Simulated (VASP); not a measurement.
# SbTe2O3 (R-3m) in VASP: notebook

SbTe2O3 is run at these levels: PBE; tasks: relaxation of cell and atoms, single point.

All numbers are computed with VASP 6.6.1; they aren't measurements. Logs are shortened: lines on timing, memory, paths and dates and some standing lists are left out, and cuts for length are marked.

### Step 1. The cell of the first run

It takes space group R-3m (No. 166, trigonal). Conventional cell: a = 5.848 Å, b = 5.848 Å, c = 12.204 Å, α = 90.00°, β = 90.00°, γ = 120.00°. Sb (site symmetry -3m) has 6 O at 2.64 Å and 6 Te at 3.41 Å within 3.5 Å. Within 4.0 Å of Te (site symmetry 3m) lie 9 O at 3.01 to 3.32 Å and 4 Te at 3.16 to 3.50 Å and 3 Sb at 3.41 Å. Within 3.5 Å of O (site symmetry 2/m) lie 2 Sb at 2.64 Å and 4 O at 2.92 Å and 6 Te at 3.01 to 3.32 Å.

The cell was generated, and may not be a known phase.

### Step 2. Relaxation of cell and atoms, PBE

The input, INCAR:

```
PREC = Accurate ; ENCUT = 600
EDIFF = 1E-6 ; ISMEAR = 0
SIGMA = 0.1 ; LREAL = False
LASPH = True ; NELM = 80
ALGO = Normal ; ISIF = 3
LWAVE = False ; LCHARG = False
GGA = PE ; IBRION = 2
NSW = 90 ; EDIFFG = -0.04
```

The input, KPOINTS:

```
Automatic mesh
0
Gamma
  6 6 6
```

The input, POSCAR:

```
SbTe2O3
1.0
    2.9242172800      1.6882976300      4.0681047000
   -2.9242172800      1.6882976300      4.0681047000
    0.0000000000     -3.3765952600      4.0681047000
Sb Te O
1 2 3
Direct
    0.0000000000      0.0000000000      0.0000000000
    0.6292808700      0.6292808700      0.6292808700
    0.3707191300      0.3707191300      0.3707191300
    0.0000000000      0.0000000000      0.5000000000
    0.5000000000      0.0000000000      0.0000000000
    0.0000000000      0.5000000000      0.0000000000
```

Potentials or basis: VASP PAW PBE potentials, release 64 (Sb, Te, O).

On the command line:

```
$ cat potpaw_PBE.64/Sb/POTCAR potpaw_PBE.64/Te/POTCAR potpaw_PBE.64/O/POTCAR > POTCAR
$ mpirun -np 1 vasp_std > vasp.out
```

OUTCAR:

```text
PREC = Accurate
   ENCUT = 600
   EDIFF = 1E-6
   ISMEAR = 0
   LREAL = False
   LASPH = True
   NELM = 80
   ISIF = 3
   GGA = PE
   IBRION = 2
   NSW = 90
   EDIFFG = -0.04

 ion  position               nearest neighbor table
   1  0.000  0.000  0.000-   4 2.64   4 2.64   6 2.64   5 2.64   6 2.64   5 2.64   3 3.41   2 3.41
                             3 3.41   2 3.41   3 3.41   2 3.41
   2  0.629  0.629  0.629-   3 3.16   1 3.41   1 3.41   1 3.41   3 3.50   3 3.50   3 3.50
   3  0.371  0.371  0.371-   2 3.16   1 3.41   1 3.41   1 3.41   2 3.50   2 3.50   2 3.50
   4  0.000  0.000  0.500-   1 2.64   1 2.64
   5  0.500  0.000  0.000-   1 2.64   1 2.64
   6  0.000  0.500  0.000-   1 2.64   1 2.64

  LATTYP: Found a trigonal (rhomboedric) cell.
 ALAT       =     5.2868583713
 COS(alpha) =     0.3881373810

  Lattice vectors:

 A1 = (   2.9242172800,   1.6882976300,   4.0681047000)
 A2 = (  -2.9242172800,   1.6882976300,   4.0681047000)
 A3 = (   0.0000000000,  -3.3765952600,   4.0681047000)

Analysis of symmetry for initial positions (statically):
=====================================================================
 Subroutine PRICEL returns:
 Original cell was already a primitive cell.

 Routine SETGRP: Setting up the symmetry group for a
 trigonal (rhombohedral) supercell.

 Subroutine GETGRP returns: Found 12 space group operations
 (whereof 12 operations were pure point group operations)
 out of a pool of 12 trial point group operations.

The static configuration has the point symmetry D_3d.

Analysis of symmetry for dynamics (positions and initial velocities):
=====================================================================
 Subroutine PRICEL returns:
 Original cell was already a primitive cell.

 Routine SETGRP: Setting up the symmetry group for a
 trigonal (rhombohedral) supercell.

 Subroutine GETGRP returns: Found 12 space group operations
 (whereof 12 operations were pure point group operations)
 out of a pool of 12 trial point group operations.

The dynamic configuration has the point symmetry D_3d.

 Subroutine INISYM returns: Found 12 space group operations
 (whereof 12 operations are pure point group operations),
 and found     1 'primitive' translations

----------------------------------------------------------------------------------------

                                     Primitive cell

  volume of cell :     120.5042

  direct lattice vectors                    reciprocal lattice vectors
     2.924217280  1.688297630  4.068104700     0.170985926  0.098718771  0.081938239
    -2.924217280  1.688297630  4.068104700    -0.170985926  0.098718771  0.081938239
     0.000000000 -3.376595260  4.068104700     0.000000000 -0.197437541  0.081938239

  length of vectors
     5.286858371  5.286858371  5.286858368     0.213764959  0.213764959  0.213764959

  position of ions in fractional coordinates (direct lattice)
     0.000000000  0.000000000  0.000000000
     0.629280870  0.629280870  0.629280870
     0.370719130  0.370719130  0.370719130
     0.000000000  0.000000000  0.500000000
     0.500000000  0.000000000  0.000000000
     0.000000000  0.500000000  0.000000000

  ion indices of the primitive-cell ions
   primitive index   ion index
                 1           1
                 2           2
                 3           3
                 4           4
                 5           5
                 6           6

----------------------------------------------------------------------------------------

 KPOINTS: Automatic mesh

Automatic generation of k-mesh.
 Grid dimensions read from file:
 generate k-points for:    6    6    6

 Generating k-lattice:

  Cartesian coordinates                     Fractional coordinates (reciprocal lattice)
     0.028497654  0.016453128  0.013656373     0.166666667  0.000000000  0.000000000
    -0.028497654  0.016453128  0.013656373     0.000000000  0.166666667  0.000000000
     0.000000000 -0.032906257  0.013656373     0.000000000  0.000000000  0.166666667

  Length of vectors
     0.035627493  0.035627493  0.035627493

  Shift w.r.t. Gamma in fractional coordinates (k-lattice)
     0.000000000  0.000000000  0.000000000

 Subroutine IBZKPT returns following result:
 ===========================================

 Found     32 irreducible k-points:

 Following reciprocal coordinates:
            Coordinates               Weight
  0.000000  0.000000  0.000000      1.000000
  0.166667 -0.000000 -0.000000      6.000000
  0.333333 -0.000000 -0.000000      6.000000
  0.500000 -0.000000 -0.000000      3.000000
  0.166667  0.166667 -0.000000      6.000000
  0.333333  0.166667 -0.000000     12.000000
[... 16 lines left out ...]
  0.500000  0.500000  0.166667      6.000000
 -0.333333  0.500000  0.166667     12.000000
 [... further k-points ...]
   k-points           NKPTS =     32   k-points in BZ     NKDIM =     32   number of bands    NBANDS=     21
   number of dos      NEDOS =    301   number of ions     NIONS =      6
   total plane-waves  NPLWV =  74088
   dimension x,y,z NGX =    42 NGY =   42 NGZ =   42
   dimension x,y,z NGXF=    84 NGYF=   84 NGZF=   84
   ions per type =               1   2   3
   NGX,Y,Z   is equivalent  to a cutoff of  13.21, 13.21, 13.21 a.u.
   NGXF,Y,Z  is equivalent  to a cutoff of  26.41, 26.41, 26.41 a.u.
 SYSTEM =  unknown system
   PREC   = accura    normal or accurate (medium, high low for compatibility)
   ISTART =      0    job   : 0-new  1-cont  2-samecut
   ICHARG =      2    charge: 1-file 2-atom 10-const
   ISPIN  =      1    spin polarized calculation?
   LNONCOLLINEAR =      F non collinear calculations
   LSORBIT =      F    spin-orbit coupling
   LASPH  =      T    aspherical Exc in radial PAW
   ENCUT  =  600.0 eV  44.10 Ry    6.64 a.u.  10.56 10.56 10.56*2*pi/ulx,y,z
   NELM   =     80;   NELMIN=  2; NELMDL= -5     # of ELM steps
   EDIFF  = 0.1E-05   stopping-criterion for ELM
   LREAL  =      F    real-space projection
   EDIFFG = -.4E-01   stopping-criterion for IOM
   NSW    =     90    number of steps for IOM
   IBRION =      2    ionic relax: 0-MD 1-quasi-New 2-CG
   NFREE  =      1    steps in history (QN), initial steepest desc. (CG)
   ISIF   =      3    stress and relaxation
   ISYM   =      2    0-nonsym 1-usesym 2-fastsym
   POTIM  = 0.5000    time-step for ionic-motion
   TEBEG  =    0.0;   TEEND  =   0.0 temperature during run
   PSTRESS=    0.0 pullay stress
   NELECT =      35.0000    total number of electrons
   NUPDOWN=      -1.0000    fix difference up-down
   EMIN   =  10.00;   EMAX   =-10.00  energy-range for DOS
   EFERMI =   0.00;   METHOD = LEGACY
   ISMEAR =     0;   SIGMA  =   0.10  broadening in eV -4-tet -1-fermi 0-gaus
   EFERMI_NEDOS =   21; number of points for ismear=-14 and -15
   IALGO  =     38    algorithm
   IMIX   =      4    mixing-type and parameters
     AMIX     =   0.40;   BMIX     =  1.00
     AMIX_MAG =   1.60;   BMIX_MAG =  1.00
  volume/ion in A,a.u.               =      20.08       135.53
  Fermi-wavevector in a.u.,A,eV,Ry     =   1.084169  2.048782 15.992582  1.175422
  Thomas-Fermi vector in A             =   2.220252
   LORBIT       =      0    0 simple, 1 ext, 2 COOP (PROOUT), +10 PAW based schemes
   GGA     = PE    functional components
   LHFCALC =     F    Hartree Fock is set to
   AEXX    =    0.0000 exact exchange contribution
   IVDW    =     0    specifies the selected vdW correction
   LEPSILON=     F    determine dielectric tensor
   LRPA    =     F    only Hartree local field effects (RPA)
 conjugate gradient relaxation of ions
 non-spin polarized calculation
 Gauss-broadening in eV      SIGMA  =   0.10
  energy-cutoff  :      600.00
  volume of cell :      120.50
 maximum number of plane-waves:      4067
   NGX = 21   NGY = 21   NGZ = 21

--------------------------------------- Ionic step        1  -------------------------------------------

 number of electron      34.9999993 magnetization

 Free energy of the ion-electron system (eV)
  ---------------------------------------------------
  ext. energy  EPLUGINS =         0.00000000
  ---------------------------------------------------
  free energy    TOTEN  =       -21.97342898 eV

  energy without entropy =      -21.93227614  energy(sigma->0) =      -21.95285256

 E-fermi :   4.7218     XC(G=0):  -9.9348

 val. band max:        4.7191310310   @ k =   0.5000   0.5000   0.5000
 cond. band min:       4.7266018885   @ k =   0.3333   0.1667  -0.0000
 fundamental gap:      0.0074708575
 Fermi energy:         4.7218074256

 k-point     1 :       0.0000    0.0000    0.0000
  band No.  band energies     occupation
      1     -11.7568      2.00000
      2     -10.8689      2.00000
      3     -10.8689      2.00000
      4      -6.8673      2.00000
      5      -4.7265      2.00000
      6      -2.5354      2.00000
[... 565 lines left out ...]
     20       5.4952      0.00000
     21       6.7486      0.00000

 [... further k-points ...]

------------------------ aborting loop because EDIFF is reached ----------------------------------------

  FORCE on cell =-STRESS in cart. coord.  units (eV):
  Direction    XX          YY          ZZ          XY          YZ          ZX
  --------------------------------------------------------------------------------------
  -------------------------------------------------------------------------------------
  Total       -4.6281017     -4.6281017    -22.9541784      0.0000000      0.0000000     -0.0000000
  in kB      -61.5334768    -61.5334766   -305.1900091      0.0000000      0.0000000     -0.0000000
  external PRESSURE =    -142.7523208 kB  Pullay stress =       0.0000000 kB
[... 101 lines left out ...]
  FREE ENERGIE OF THE ION-ELECTRON SYSTEM (eV)
  ---------------------------------------------------
  free  energy   TOTEN  =       -25.1647191754 eV

  energy  without entropy=      -25.1467105162  energy(sigma->0) =      -25.15571485

[... ionic steps 4 to 22 ...]

--------------------------------------- Ionic step       23  -------------------------------------------

 number of electron      34.9999996 magnetization

------------------------ aborting loop because EDIFF is reached ----------------------------------------
[... 75 lines left out ...]
--------------------------------------- Ionic step       25  -------------------------------------------

 number of electron      34.9999998 magnetization

 Free energy of the ion-electron system (eV)
  ---------------------------------------------------
  ext. energy  EPLUGINS =         0.00000000
  ---------------------------------------------------
  free energy    TOTEN  =       -26.77916576 eV

  energy without entropy =      -26.77167130  energy(sigma->0) =      -26.77541853

 E-fermi :   7.2320     XC(G=0): -10.0676

 val. band max:        7.2207279326   @ k =   0.1667   0.1667   0.1667
 cond. band min:       7.2378486684   @ k =   0.5000  -0.0000  -0.0000
 fundamental gap:      0.0171207358
 Fermi energy:         7.2319987793

 k-point     1 :       0.0000    0.0000    0.0000
  band No.  band energies     occupation
      1     -12.8508      2.00000
      2     -11.0684      2.00000
      3     -11.0684      2.00000
      4      -5.4612      2.00000
      5      -4.0546      2.00000
      6      -1.0070      2.00000
[... 565 lines left out ...]
     20       9.1183      0.00000
     21       9.5808      0.00000

 [... further k-points ...]

------------------------ aborting loop because EDIFF is reached ----------------------------------------

  FORCE on cell =-STRESS in cart. coord.  units (eV):
  Direction    XX          YY          ZZ          XY          YZ          ZX
  --------------------------------------------------------------------------------------
  -------------------------------------------------------------------------------------
  Total        0.0398931      0.0398931      0.1401052      0.0000000     -0.0000000      0.0000000
  in kB        0.5906429      0.5906429      2.0743502      0.0000000     -0.0000000      0.0000000
  external PRESSURE =       1.0852120 kB  Pullay stress =       0.0000000 kB
[... 21 lines left out ...]
  FREE ENERGIE OF THE ION-ELECTRON SYSTEM (eV)
  ---------------------------------------------------
  free  energy   TOTEN  =       -26.7791657628 eV

  energy  without entropy=      -26.7716713018  energy(sigma->0) =      -26.77541853

 reached required accuracy - stopping structural energy minimisation
```

It took 13 min on 1 thread of Intel Xeon 6975P-C (Granite Rapids), shared host; peak memory 0.35 GiB.

Results:

```
Free energy                           : -26.7792 eV
Relaxed volume                        : 18.04 Å³/atom
Relaxed cell                          : a = 5.156 Å, b = 5.156 Å, c = 5.156 Å, α = 65.34°, β = 65.34°, γ = 65.34°
Space group after relaxing (to 0.1 Å) : R-3m (No. 166)
Energy gained by relaxing             : 801.0 meV/atom
Ionic steps                           : 25
Pressure after relaxing               : 0.1 GPa
Largest force after relaxing          : 0.030 eV/Å
Band gap on the k mesh                : zero (an odd number of electrons rules out a gap without spin polarisation)
```

Forces on the atoms (eV/Å):
```
Sb   0.000  0.000  0.000
Te   0.000  0.000  0.030
Te   0.000  0.000 -0.030
O    0.000  0.000  0.000
O    0.000  0.000  0.000
O    0.000  0.000  0.000
```

Step by step:
```csv
step,energy change (eV),largest force (eV/Å),pressure (GPa),volume (Å³)
1,0.0000,0.6603,-14.28,120.50
2,-3.1878,3.6139,6.19,91.09
3,-3.1913,3.5222,5.07,91.73
4,-4.0250,1.0534,12.28,89.87
5,-4.0245,1.0165,12.42,89.85
6,-4.5298,0.4853,-3.07,105.03
7,-4.5480,0.5146,-1.35,102.37
8,-4.5479,0.5192,-1.16,102.11
9,-4.5761,0.1978,-0.10,101.56
10,-4.5818,0.0410,0.76,101.18
11,-4.6019,0.0586,0.21,101.60
12,-4.6386,0.0217,-0.96,102.73
13,-4.6761,0.3114,-2.00,104.66
14,-4.6939,0.2363,-1.08,104.04
15,-4.7159,0.0331,1.15,102.67
16,-4.7163,0.0411,1.87,102.25
17,-4.7230,0.0346,2.29,102.27
18,-4.7378,0.1546,3.60,102.23
19,-4.7535,0.0934,3.25,102.92
20,-4.7706,0.0330,2.66,104.86
21,-4.7841,0.0792,1.95,105.63
22,-4.8027,0.2177,-0.09,107.96
23,-4.8029,0.2305,-0.23,108.17
24,-4.8052,0.1153,-0.04,108.19
25,-4.8057,0.0296,0.11,108.21
```

Final structure:
```xyz
6
Lattice="2.7834 1.6070 4.0323 -2.7834 1.6070 4.0323 0.0000 -3.2139 4.0323" Properties=species:S:1:pos:R:3 pbc="T T T"
Sb    0.0000    0.0000    0.0000
Te    0.0000    0.0000    8.6426
Te    0.0000    0.0000    3.4544
O     0.0000   -1.6070    2.0162
O     1.3917    0.8035    2.0162
O    -1.3917    0.8035    2.0162
```

Levels at points of the mesh, in eV from the Fermi level:
```
           k point  band 14  band 15  band 16  band 17  band 18  band 19  band 20  band 21
(0.00, 0.00, 0.00)    -3.16    -2.60    -2.60    -1.97    -0.14     0.71     0.71     4.01
(0.50, 0.00, 0.00)    -2.93    -2.33    -0.73     0.01     0.10     0.71     1.21     1.83
(0.50, 0.50, 0.00)    -2.28    -2.25    -2.09    -1.16    -0.71     1.19     1.22     3.07
(0.50, 0.50, 0.50)    -2.53    -2.53    -1.92    -1.85    -0.93     0.06     0.06     1.28
```

Caveat: spin-orbit coupling is left out, which moves the levels of the heavy elements; an odd number of electrons without spin polarisation forces a metal; a magnetic or distorted state may lie lower.

### Step 3. Single point, PBE

This run uses another cell than the first one, of 18.29 Å³/atom.

The input, INCAR:

```
  PREC = Accurate
  ENCUT = 520
  EDIFF = 1E-6
  ISMEAR = 0
  SIGMA = 0.1
  LREAL = False
  LASPH = True
  NELM = 100
  ALGO = Normal
  ISIF = 2
  LWAVE = False
  LCHARG = False
  GGA = PE
  NBANDS = 26
```

The input, KPOINTS:

```
Automatic mesh
0
Gamma
  12 12 12
```

The input, POSCAR:

```
SbTe2O3
1.0
    2.7917735729      1.6118312238      4.0642747319
   -2.7917735729      1.6118312238      4.0642747319
    0.0000000000     -3.2236624477      4.0642747319
Sb Te O
1 2 3
Direct
    0.0000000000      0.0000000000      0.0000000000
    0.7156260087      0.7156260087      0.7156260087
    0.2843739913      0.2843739913      0.2843739913
    0.0000000000      0.0000000000      0.5000000000
    0.5000000000      0.0000000000      0.0000000000
    0.0000000000      0.5000000000      0.0000000000
```

Potentials or basis: VASP PAW PBE potentials, release 64 (Sb, Te, O).

On the command line:

```
$ cat potpaw_PBE.64/Sb/POTCAR potpaw_PBE.64/Te/POTCAR potpaw_PBE.64/O/POTCAR > POTCAR
$ mpirun -np 1 vasp_std > vasp.out
```

Wall time 5.7 min (1 thread of Intel Xeon 6975P-C (Granite Rapids), shared host); peak memory 0.6 GiB.

It converged, with:

- Free energy: -26.7540 eV
- Pressure: -0.5 GPa
- Largest force: 0.054 eV/Å
- Band gap on the k mesh: zero (an odd number of electrons rules out a gap without spin polarisation)

Forces on the atoms (eV/Å):
```
Sb   0.000  0.000  0.000
Te   0.000  0.000  0.054
Te   0.000  0.000 -0.054
O    0.000  0.000  0.000
O    0.000  0.000  0.000
O    0.000  0.000  0.000
```

Stress tensor (GPa, compression positive):
```
-0.44  0.00  0.00
 0.00 -0.44  0.00
 0.00  0.00 -0.71
```

Levels at points of the mesh, in eV from the Fermi level:
```csv
k point,band 13,band 14,band 15,band 16,band 17,band 18,band 19,band 20,band 21,band 22
"(0.00, 0.00, 0.00)",-3.04,-3.04,-2.54,-2.54,-1.91,-0.11,0.73,0.73,4.00,5.02
"(0.50, 0.00, 0.00)",-3.28,-2.89,-2.27,-0.66,0.09,0.13,0.74,1.26,1.84,2.67
"(0.50, 0.50, 0.00)",-3.33,-2.27,-2.19,-2.03,-1.12,-0.65,1.19,1.27,3.14,3.17
"(0.50, 0.50, 0.50)",-2.55,-2.45,-2.45,-1.87,-1.86,-0.86,0.13,0.13,1.28,2.67
```

Caveat: spin-orbit coupling is left out, which moves the levels of the heavy elements; an odd number of electrons without spin polarisation forces a metal; a magnetic or distorted state may lie lower.
